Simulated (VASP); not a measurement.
CdH2: single point with PBEsol

CdH2:

```xyz
3
Lattice="0.0000 2.3410 2.3410 2.3410 0.0000 2.3410 2.3410 2.3410 0.0000" Properties=species:S:1:pos:R:3 pbc="T T T"
Cd    0.0000    0.0000    0.0000
H     3.5115    3.5115    3.5115
H     1.1705    1.1705    1.1705
```

This cell differs from its parent crystal: Mg replaced by Cd, lengths x 1.009, strained.

| Item | Value |
| --- | --- |
| Program | VASP 6.6.1 |
| Task | single point |
| Functional | PBEsol |
| Potentials or basis | VASP PAW PBE potentials, release 64 (Cd, H) |
| Cutoff | 500 eV |
| k mesh | 16 × 16 × 16 |
| Occupations | gaussian, width 0.1 eV |
| Spin | no spin polarisation |
| Dipole correction | no |
| Further INCAR settings | ALGO = Normal; EDIFF = 1e-06; NBANDS = 14 |

The pressure is 22.2 GPa and the band gap on the k mesh is zero (bands 7 and 8 overlap by 1.29 eV).

Levels at points of the mesh, in eV from the Fermi level:
```csv
k point,band 4,band 5,band 6,band 7,band 8,band 9,band 10,band 11
"(0.00, 0.00, 0.00)",-9.49,-9.01,-9.01,0.11,11.95,11.95,11.95,12.23
"(0.50, 0.00, 0.00)",-8.75,-8.75,-6.72,-4.76,5.94,7.06,8.82,8.82
"(0.50, 0.50, 0.00)",-8.71,-8.71,-6.79,-0.89,0.63,3.94,3.94,8.67
```

Run time: 33 s on 1 thread of Intel(R) Xeon(R) Processor (Emerald Rapids), on a shared host, peak memory 0.17 GiB.

Caveat: the cell differs from its parent crystal (Mg replaced by Cd, lengths x 1.009, strained); the cell stands under pressure; the PAW data sets were made with another functional, which shifts forces and pressure a little.
